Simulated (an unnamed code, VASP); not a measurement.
## NaH in VASP and in the unnamed code

```
Na H
1.0
     0.01598    2.41350    2.41350
     2.41350    0.01598    2.41350
     2.41350    2.41350    0.01598
Na H
1 1
Direct
  0.00000 0.00000 0.00000
  0.50000 0.50000 0.50000
```

Change from the starting cell: shear_111 strain +1.0%.

Alike in both runs: task single point; functional r2SCAN; k mesh 10 × 10 × 10; no spin polarisation.

|  | VASP | unnamed code |
| --- | --- | --- |
| version | VASP 6.6.1 | unnamed code |
| potentials or method | VASP PAW PBE potentials, release 64 (Na_pv, H) | plane waves, PAW |
| plane-wave cutoff (eV) | 520 | 500 |
| occupations | gaussian, width 0.01 eV | fixed |
| valence electrons in the cell | 8 | 10 |

The unnamed code gave:

```
gap on the k mesh at the Fermi level (eV)                     : 4.34
pressure (GPa)                                                : -0.2
traceless stress, the component that is largest in VASP (GPa) : -0.16
```

Q: What did VASP give for the same quantities?

A: gap on the k mesh at the Fermi level (eV): 4.35; pressure (GPa): -0.5; traceless stress, the component that is largest in VASP (GPa): -0.12.

VASP's potentials were made for PBE, not for r2SCAN. VASP's potentials hold 8 valence electrons a cell and the unnamed code's 10, so a difference there can come from the potentials and not from the codes.

Run times:

|  | VASP | unnamed code |
| --- | --- | --- |
| wall time | not given | 1.8 s |
| run on | 1 core | 4 threads |
| processor | Intel Xeon Platinum 8259CL (Skylake/Cascade Lake) | Arm Neoverse V1 |
| launch command | `mpirun -np 1 vasp_std > vasp.out` | `dft run input.yaml --threads 4 --pin off --max-ram 4608MiB --backend cpu --events-out ev --progress --plain --runs-dir out` |

Each run was timed once on a host shared with other jobs, which can slow it. A time includes anything else that the run computed. The unnamed code was a development build. These times show the scale of the cost.
